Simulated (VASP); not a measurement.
# Zn2InO (P-6m2) in VASP: notebook, part 2 of 2

VASP 6.6.1.

## Step 4: Relaxation of cell and atoms, PBE

INCAR

```
PREC = Accurate
ENCUT = 600
EDIFF = 1E-6
ISMEAR = 0
SIGMA = 0.1
LREAL = F
LASPH = T
NELM = 80
ALGO = Normal
ISIF = 3
LWAVE = F
LCHARG = F
GGA = PE
IBRION = 2
NSW = 90
EDIFFG = -0.04
```

KPOINTS

```
regular mesh
0
Gamma
  6 6 4
```

POSCAR

```
Zn2InO
1.0
    3.8323421200      0.0000000000      0.0000000000
   -1.9161710600      3.3189056300      0.0000000000
    0.0000000000      0.0000000000      4.8527617000
Zn In O
2 1 1
Direct
    0.0000000000      0.0000000000      0.2501881100
    0.0000000000      0.0000000000      0.7498118900
    0.6666666700      0.3333333300      0.5000000000
    0.3333333300      0.6666666700      0.0000000000
```

Potentials or basis: VASP PAW PBE potentials, release 64 (Zn, In_d, O).

On the command line:

```
> cat potpaw_PBE.64/Zn/POTCAR potpaw_PBE.64/In_d/POTCAR potpaw_PBE.64/O/POTCAR > POTCAR
> mpirun -np 1 vasp_std > vasp.out
```

OUTCAR:

```text
PREC = Accurate
   ENCUT = 600
   EDIFF = 1E-6
   ISMEAR = 0
   LREAL = F
   LASPH = T
   NELM = 80
   ISIF = 3
   GGA = PE
   IBRION = 2
   NSW = 90
   EDIFFG = -0.04

 ion  position               nearest neighbor table
   1  0.000  0.000  0.250-   2 2.42   2 2.43   3 2.52   3 2.52   3 2.52
   2  0.000  0.000  0.750-   1 2.42   1 2.43   3 2.52   3 2.52   3 2.52
   3  0.667  0.333  0.500-   1 2.52   2 2.52   1 2.52   2 2.52   1 2.52   2 2.52
   4  0.333  0.667  0.000-

  LATTYP: Found a hexagonal cell.
 ALAT       =     3.8323421200
 C/A-ratio  =     1.2662652624

  Lattice vectors:

 A1 = (   3.8323421200,   0.0000000000,   0.0000000000)
 A2 = (  -1.9161710600,   3.3189056300,   0.0000000000)
 A3 = (   0.0000000000,   0.0000000000,   4.8527617000)

Analysis of symmetry for initial positions (statically):
=====================================================================
 Subroutine PRICEL returns:
 Original cell was already a primitive cell.

 Routine SETGRP: Setting up the symmetry group for a
 hexagonal supercell.

 Subroutine GETGRP returns: Found 12 space group operations
 (whereof 12 operations were pure point group operations)
 out of a pool of 24 trial point group operations.

The static configuration has the point symmetry D_3h.

Analysis of symmetry for dynamics (positions and initial velocities):
=====================================================================
 Subroutine PRICEL returns:
 Original cell was already a primitive cell.

 Routine SETGRP: Setting up the symmetry group for a
 hexagonal supercell.

 Subroutine GETGRP returns: Found 12 space group operations
 (whereof 12 operations were pure point group operations)
 out of a pool of 24 trial point group operations.

The dynamic configuration has the point symmetry D_3h.

 Subroutine INISYM returns: Found 12 space group operations
 (whereof 12 operations are pure point group operations),
 and found     1 'primitive' translations

[... 127 lines left out ...]
 Gauss-broadening in eV      SIGMA  =   0.10
  energy-cutoff  :      600.00
  volume of cell :       61.72
 maximum number of plane-waves:      2101
 NGX is ok and might be reduce to    32

--------------------------------------- Ionic step        1  -------------------------------------------

 number of electron      43.0000007 magnetization

 Free energy of the ion-electron system (eV)
  ---------------------------------------------------
  ext. energy  EPLUGINS =         0.00000000
  ---------------------------------------------------
  free energy    TOTEN  =        -8.57520173 eV

  energy without entropy =       -8.56515279  energy(sigma->0) =       -8.57017726

------------------------ aborting loop because EDIFF is reached ----------------------------------------

  FORCE on cell =-STRESS in cart. coord.  units (eV):
  Direction    XX          YY          ZZ          XY          YZ          ZX
  --------------------------------------------------------------------------------------
  -------------------------------------------------------------------------------------
  Total        5.3619213      5.3619212      5.7094946      0.0000000      0.0000000      0.0000000
  in kB      139.1819357    139.1819355    148.2040611      0.0000000      0.0000000      0.0000000
  external PRESSURE =     142.1893108 kB  Pullay stress =       0.0000000 kB
[... 95 lines left out ...]
  FREE ENERGIE OF THE ION-ELECTRON SYSTEM (eV)
  ---------------------------------------------------
  free  energy   TOTEN  =        -9.1618877123 eV

  energy  without entropy=       -9.1519508133  energy(sigma->0) =       -9.15691926

 E-fermi :   4.6967     XC(G=0): -10.9892

 val. band max:        4.5478003183   @ k =   0.3333   0.1667   0.2500
 cond. band min:       4.7462693862   @ k =   0.3333   0.3333   0.5000
 fundamental gap:      0.1984690680
 Fermi energy:         4.6967130374

 k-point     1 :       0.0000    0.0000    0.0000
  band No.  band energies     occupation
      1     -14.4738      2.00000
      2      -9.5680      2.00000
      3      -9.5260      2.00000
      4      -9.5260      2.00000
      5      -9.2426      2.00000
      6      -9.2426      2.00000
[... 577 lines left out ...]
     24       6.8208      0.00000
     25       8.1469      0.00000

[... ionic steps 4 to 32 ...]

--------------------------------------- Ionic step       33  -------------------------------------------

 number of electron      43.0000042 magnetization

------------------------ aborting loop because EDIFF is reached ----------------------------------------
[... 71 lines left out ...]
--------------------------------------- Ionic step       35  -------------------------------------------

 number of electron      43.0000045 magnetization

 Free energy of the ion-electron system (eV)
  ---------------------------------------------------
  ext. energy  EPLUGINS =         0.00000000
  ---------------------------------------------------
  free energy    TOTEN  =       -11.33090458 eV

  energy without entropy =      -11.32745391  energy(sigma->0) =      -11.32917924

 E-fermi :   5.1817     XC(G=0): -11.2370

 val. band max:        5.1553137776   @ k =   0.0000   0.0000   0.2500
 cond. band min:       5.2540835384   @ k =   0.5000   0.0000   0.5000
 fundamental gap:      0.0987697608
 Fermi energy:         5.1817395609

 k-point     1 :       0.0000    0.0000    0.0000
  band No.  band energies     occupation
      1     -13.6662      2.00000
      2      -9.4375      2.00000
      3      -9.3954      2.00000
      4      -9.3954      2.00000
      5      -9.1031      2.00000
      6      -9.1031      2.00000
[... 608 lines left out ...]
  FREE ENERGIE OF THE ION-ELECTRON SYSTEM (eV)
  ---------------------------------------------------
  free  energy   TOTEN  =       -11.3309045791 eV

  energy  without entropy=      -11.3274539058  energy(sigma->0) =      -11.32917924

 reached required accuracy - stopping structural energy minimisation
```

CONTCAR:

```text
Zn2InO
   1.00000000000000
     3.1804615600336548   -0.0000000000000000    0.0000000000000000
    -1.5902307800168274    2.7543605058794332   -0.0000000000000000
    -0.0000000000000000    0.0000000000000000    6.9793862821562849
  Zn              In              O
     2     1     1
Direct
     0.0000000000000000    0.0000000000000000    0.1840488011653679
     0.0000000000000000    0.0000000000000000    0.8159511988346322
     0.6666666699999979    0.3333333300000021    0.5000000000000000
     0.3333333300000021    0.6666666699999979    0.0000000000000000

  0.00000000E+00  0.00000000E+00  0.00000000E+00
  0.00000000E+00  0.00000000E+00  0.00000000E+00
  0.00000000E+00  0.00000000E+00  0.00000000E+00
  0.00000000E+00  0.00000000E+00  0.00000000E+00
```

Wall time 6.1 min (1 thread of Intel Xeon 6975P-C (Granite Rapids), shared host); peak memory 0.23 GiB.

What came out:

```
Free energy                           : -11.3309 eV
Relaxed volume                        : 15.29 Å³/atom
Relaxed cell                          : a = 3.180 Å, b = 3.180 Å, c = 6.979 Å, α = 90.00°, β = 90.00°, γ = 120.00°
Space group after relaxing (to 0.1 Å) : P-6m2 (No. 187)
Energy gained by relaxing             : 688.9 meV/atom
Ionic steps                           : 35
Pressure after relaxing               : 0.0 GPa
Largest force after relaxing          : 0.010 eV/Å
Band gap on the k mesh                : zero (an odd number of electrons rules out a gap without spin polarisation)
```

Forces on the atoms (eV/Å):
```
Zn   0.000  0.000 -0.010
Zn   0.000  0.000  0.010
In   0.000  0.000  0.000
O    0.000  0.000  0.000
```

The path:
```
step  energy change (eV)  largest force (eV/Å)  pressure (GPa)  volume (Å³)
   1              0.0000                2.0958           14.22        61.72
   2             -0.5812                0.3096           -1.99        74.78
   3             -0.5867                0.4467           -0.94        73.19
   4             -0.5868                0.4251           -1.06        73.43
   5             -0.6231                0.2079           -0.46        72.61
   6             -0.6875                0.5836            1.85        70.15
   7             -0.6934                1.0567            3.28        68.94
   8             -0.6995                1.0744            3.33        68.87
   9             -0.7195                1.1224            3.48        68.66
  10             -0.7733                1.1877            3.51        68.21
  11             -0.9391                1.3743            3.65        67.28
  12             -1.2796                2.3644            5.35        65.23
  13             -1.4006                5.7208           13.04        60.48
  14             -1.4533                4.8092           10.49        61.68
  15             -1.4770                4.8892           10.60        61.56
  16             -1.5344                5.1660           11.05        61.19
  17             -1.5445                5.9070           12.79        60.36
  18             -1.5566                5.6779           12.18        60.62
  19             -1.6160                5.4773           11.59        60.72
  20             -1.7803                4.9169           10.13        61.00
  21             -2.0527                3.9649            7.36        61.56
  22             -2.4099                2.5567            2.84        62.64
  23             -2.5731                0.9169           -3.79        64.60
  24             -2.5907                1.2200           -2.39        64.14
  25             -2.5905                1.2647           -2.21        64.07
  26             -2.6101                1.2092           -2.05        63.83
  27             -2.6603                1.0374           -1.19        63.11
  28             -2.7208                0.7262            0.48        61.67
  29             -2.6768                0.0518            4.79        58.82
  30             -2.7304                0.5286            1.77        60.74
  31             -2.7476                0.2689            0.67        61.13
  32             -2.7542                0.0163           -0.40        61.53
  33             -2.7542                0.0009           -0.47        61.56
  34             -2.7551                0.0047           -0.26        61.40
  35             -2.7557                0.0102            0.01        61.14
```

Final structure:
```
Zn In O
1.0
     3.18046    0.00000    0.00000
    -1.59023    2.75436    0.00000
     0.00000    0.00000    6.97939
Zn In O
2 1 1
Direct
  0.00000 0.00000 0.18405
  0.00000 0.00000 0.81595
  0.66667 0.33333 0.50000
  0.33333 0.66667 0.00000
```

Caveat: a cell axis changed by over 15 % at a fixed basis, so the end point is rough; spin-orbit coupling is left out, which moves the levels of the heavy elements.

## Step 5: Single point, PBE, collinear spin, ferromagnetic start

INCAR

```
SYSTEM = Zn2InO
ALGO = Normal
EDIFF = 1E-6
ENCUT = 520
GGA = PE
ISIF = 2
ISMEAR = 0
ISPIN = 2
LASPH = .TRUE.
LCHARG = .TRUE.
LELF = .TRUE.
LORBIT = 11
LREAL = .FALSE.
LVHAR = .TRUE.
LWAVE = .FALSE.
MAGMOM = 0 0 0 1
NBANDS = 34
NELM = 150
PREC = Accurate
SIGMA = 0.1
```

KPOINTS

```
k-points
0
G
  6 6 4
  0 0 0
```

POSCAR is that of step 4.

On the command line:

```
> cat potpaw_PBE.64/Zn/POTCAR potpaw_PBE.64/In_d/POTCAR potpaw_PBE.64/O/POTCAR > POTCAR
> mpirun -np 1 vasp_std > vasp.out
```

Wall time 40 s (1 thread of Intel Xeon 6975P-C (Granite Rapids), shared host); peak memory 0.24 GiB.

The run converged. Its results:

```
Free energy                                           : -8.5746 eV
Pressure                                              : 14.2 GPa
Largest force                                         : 2.096 eV/Å
Net moment                                            : 0.00 μB per cell
Valence electrons inside the program's atomic spheres : Zn 10.84; In 11.68; O 4.78
```

Forces on the atoms (eV/Å):
```
Zn   0.000  0.000 -2.096
Zn   0.000  0.000  2.096
In   0.000  0.000  0.000
O    0.000  0.000  0.000
```

Stress tensor (GPa, compression positive):
```
13.95  0.00  0.00
 0.00 13.95  0.00
 0.00  0.00 14.84
```

Levels at points of the mesh, in eV from the Fermi level:
Spin up:
```
           k point  band 18  band 19  band 20  band 21  band 22  band 23  band 24  band 25
(0.00, 0.00, 0.00)    -4.39    -2.77    -2.77    -0.60     0.56     2.77     2.77     5.58
(0.50, 0.00, 0.00)    -4.81    -3.60    -3.40    -3.27     0.20     1.49     1.93     3.70
(0.00, 0.00, 0.50)    -4.62    -2.74    -2.74    -2.27     3.63     3.63     4.78     5.99
(0.50, 0.00, 0.50)    -5.84    -5.44    -3.13    -1.53    -0.35     0.80     1.06     5.11
```
Spin down:
| k point | band 18 | band 19 | band 20 | band 21 | band 22 | band 23 | band 24 | band 25 |
| --- | --- | --- | --- | --- | --- | --- | --- | --- |
| (0.00, 0.00, 0.00) | -4.39 | -2.77 | -2.77 | -0.60 | 0.56 | 2.77 | 2.77 | 5.58 |
| (0.50, 0.00, 0.00) | -4.81 | -3.60 | -3.40 | -3.27 | 0.20 | 1.49 | 1.93 | 3.70 |
| (0.00, 0.00, 0.50) | -4.62 | -2.74 | -2.74 | -2.27 | 3.63 | 3.63 | 4.78 | 5.99 |
| (0.50, 0.00, 0.50) | -5.84 | -5.44 | -3.13 | -1.53 | -0.35 | 0.80 | 1.06 | 5.11 |

Caveat: the cell stands under pressure; spin-orbit coupling is left out, which moves the levels of the heavy elements; forces of over 1 eV/Å act on the atoms, so gaps and moduli don't describe the material at rest.

## Step 6: Single point, PBE, collinear spin, ferromagnetic start

This run uses another cell than the first one, of 15.53 Å³/atom.

INCAR

```
PREC = Accurate
ENCUT = 520
EDIFF = 1E-7
ISMEAR = 0
SIGMA = 0.1
LREAL = F
LASPH = T
NELM = 150
ALGO = Normal
ISIF = 2
LWAVE = F
LCHARG = F
ISPIN = 2
MAGMOM = 0 0 0 1
LORBIT = 11
GGA = PE
NBANDS = 34
```

KPOINTS

```
Automatic mesh
0
Gamma
  6 6 4
```

POSCAR

```
Zn2InO
1.0
    3.1676189578      0.0000000000      0.0000000000
   -1.5838094789      2.7432384870      0.0000000000
    0.0000000000      0.0000000000      7.1504592388
Zn In O
2 1 1
Direct
    0.0000000000      0.0000000000      0.1821137018
    0.0000000000      0.0000000000      0.8178862982
    0.6666666667      0.3333333333      0.5000000000
    0.3333333333      0.6666666667      0.0000000000
```

Potentials or basis: VASP PAW PBE potentials, release 64 (Zn, In_d, O).

On the command line:

```
> cat potpaw_PBE.64/Zn/POTCAR potpaw_PBE.64/In_d/POTCAR potpaw_PBE.64/O/POTCAR > POTCAR
> mpirun -np 1 vasp_std > vasp.out
```

Run time: 33 s. Hardware: 1 thread of Intel Xeon 6975P-C (Granite Rapids), shared host; peak memory 0.24 GiB.

It converged, with:

* Free energy: -11.4871 eV
* Pressure: 0.3 GPa
* Largest force: 0.031 eV/Å
* Net moment: 0.00 μB per cell
* Valence electrons inside the program's atomic spheres: Zn 10.65; In 11.46; O 4.91

Forces on the atoms (eV/Å):
```
Zn   0.000  0.000  0.031
Zn   0.000  0.000 -0.031
In   0.000  0.000  0.000
O    0.000  0.000  0.000
```

Stress tensor (GPa, compression positive):
```
0.21 0.00 0.00
0.00 0.21 0.00
0.00 0.00 0.39
```

Levels at points of the mesh, in eV from the Fermi level:
Spin up:
| k point | band 18 | band 19 | band 20 | band 21 | band 22 | band 23 | band 24 | band 25 | band 26 | band 27 |
| --- | --- | --- | --- | --- | --- | --- | --- | --- | --- | --- |
| (0.00, 0.00, 0.00) | -6.05 | -2.16 | -2.16 | -2.15 | -1.46 | 5.50 | 6.73 | 10.06 | 10.06 | 12.05 |
| (0.50, 0.00, 0.00) | -4.01 | -3.33 | -2.87 | -2.80 | -0.81 | 2.41 | 3.04 | 4.89 | 6.01 | 7.99 |
| (0.00, 0.00, 0.50) | -5.42 | -4.38 | -2.16 | -2.16 | 1.41 | 2.29 | 10.64 | 10.64 | 10.72 | 11.00 |
| (0.50, 0.00, 0.50) | -4.45 | -3.69 | -2.78 | -1.95 | 0.25 | 0.65 | 3.32 | 5.76 | 5.87 | 6.17 |
Spin down:
```tsv
k point	band 20	band 21	band 22	band 23	band 24	band 25
(0.00, 0.00, 0.00)	-2.16	-2.15	-1.46	5.50	6.73	10.06
(0.50, 0.00, 0.00)	-2.87	-2.80	-0.81	2.41	3.04	4.89
(0.00, 0.00, 0.50)	-2.16	-2.16	1.41	2.29	10.64	10.64
(0.50, 0.00, 0.50)	-2.78	-1.95	0.25	0.65	3.32	5.76
```

Caveat: the k points lie up to 0.38 Å⁻¹ apart; spin-orbit coupling is left out, which moves the levels of the heavy elements.

## Step 7: Single point, PBE

This run uses another cell than the first one, of 15.60 Å³/atom.

INCAR

```
SYSTEM = Zn2InO
PREC = Accurate ; ENCUT = 520
EDIFF = 1E-6 ; ISMEAR = 0
SIGMA = 0.1 ; LREAL = .False.
LASPH = .True. ; NELM = 80
ALGO = Normal ; ISIF = 2
LWAVE = .False. ; LCHARG = .False.
GGA = PE ; NBANDS = 30
```

KPOINTS

```
regular mesh
0
Gamma
  18 18 8
  0 0 0
```

POSCAR

```
Zn2InO
1.0
    3.1745617025      0.0000000000      0.0000000000
   -1.5872808512      2.7492510802      0.0000000000
    0.0000000000      0.0000000000      7.1513366251
Zn In O
2 1 1
Direct
    0.0000000000      0.0000000000      0.1816832111
    0.0000000000      0.0000000000      0.8183167889
    0.6666666667      0.3333333333      0.5000000000
    0.3333333333      0.6666666667      0.0000000000
```

On the command line:

```
> cat potpaw_PBE.64/Zn/POTCAR potpaw_PBE.64/In_d/POTCAR potpaw_PBE.64/O/POTCAR > POTCAR
> mpirun -np 1 vasp_std > vasp.out
```

Wall time 93 s (1 thread of Intel Xeon 6975P-C (Granite Rapids), shared host); peak memory 0.43 GiB.

It converged, with:

- Free energy: -11.4109 eV
- Pressure: 0.3 GPa
- Largest force: 0.037 eV/Å
- Band gap on the k mesh: zero (an odd number of electrons rules out a gap without spin polarisation)

Forces in eV/Å, atoms in the order of the input:
```
Zn   0.000  0.000  0.037
Zn   0.000  0.000 -0.037
In   0.000  0.000  0.000
O    0.000  0.000  0.000
```

Levels at points of the mesh, in eV from the Fermi level:
```tsv
k point	band 17	band 18	band 19	band 20	band 21	band 22	band 23	band 24	band 25	band 26
(0.00, 0.00, 0.00)	-6.82	-6.38	-2.52	-2.52	-2.48	-1.82	5.13	6.38	9.65	9.65
(0.50, 0.00, 0.00)	-5.98	-4.34	-3.68	-3.24	-3.15	-1.16	2.06	2.68	4.52	5.61
(0.00, 0.00, 0.50)	-6.82	-5.75	-4.71	-2.52	-2.52	1.04	1.94	10.21	10.21	10.37
(0.50, 0.00, 0.50)	-5.91	-4.79	-4.05	-3.13	-2.32	-0.09	0.30	2.96	5.37	5.52
```

Caveat: spin-orbit coupling is left out, which moves the levels of the heavy elements.

## Step 8: The runs side by side

| task | spin | cell | k mesh | cutoff (eV) | gap on the mesh (eV) | pressure (GPa) | moment (μB) | largest force (eV/Å) |
| --- | --- | --- | --- | --- | --- | --- | --- | --- |
| single point | off | a = 3.832, b = 3.832, c = 4.853 Å, angles 90.0, 90.0, 120.0°, 4 atoms, atomic positions A | 6 × 6 × 4 | 520 | none | 14.3 | - | 2.10 |
| single point | off | a = 3.168, b = 3.168, c = 7.150 Å, angles 90.0, 90.0, 120.0°, 4 atoms, atomic positions B | 6 × 6 × 4 | 520 | none | 0.3 | - | 0.03 |
| relaxation of cell and atoms | off | relaxed from a = 3.832, b = 3.832, c = 4.853 Å, angles 90.0, 90.0, 120.0°, 4 atoms, atomic positions A | 6 × 6 × 4 | 600 | none | 0.0 | - | 0.01 |
| single point | collinear, ferromagnetic start | a = 3.832, b = 3.832, c = 4.853 Å, angles 90.0, 90.0, 120.0°, 4 atoms, atomic positions A | 6 × 6 × 4 | 520 | none | 14.2 | 0.00 | 2.10 |
| single point | collinear, ferromagnetic start | a = 3.168, b = 3.168, c = 7.150 Å, angles 90.0, 90.0, 120.0°, 4 atoms, atomic positions B | 6 × 6 × 4 | 520 | none | 0.3 | 0.00 | 0.03 |
| single point | off | a = 3.175, b = 3.175, c = 7.151 Å, angles 90.0, 90.0, 120.0°, 4 atoms, atomic positions C | 18 × 18 × 8 | 520 | none | 0.3 | - | 0.04 |

Alike in all rows: level PBE; potentials or basis VASP PAW PBE potentials, release 64 (Zn, In_d, O); smearing gaussian 0.1 eV.

Caveats: some runs use coarse meshes; spin-orbit coupling is left out, which moves the levels of the heavy elements; the cell stands under pressure (at least some runs); forces of over 1 eV/Å act on the atoms, so gaps and moduli don't describe the material at rest (at least some runs); a cell axis changed by over 15 % at a fixed basis, so the end point is rough (at least some runs).

Absolute energies hang on the potentials; compare differences alone.

The gap in the log of VASP goes by the Fermi energy; the results here count the filled bands.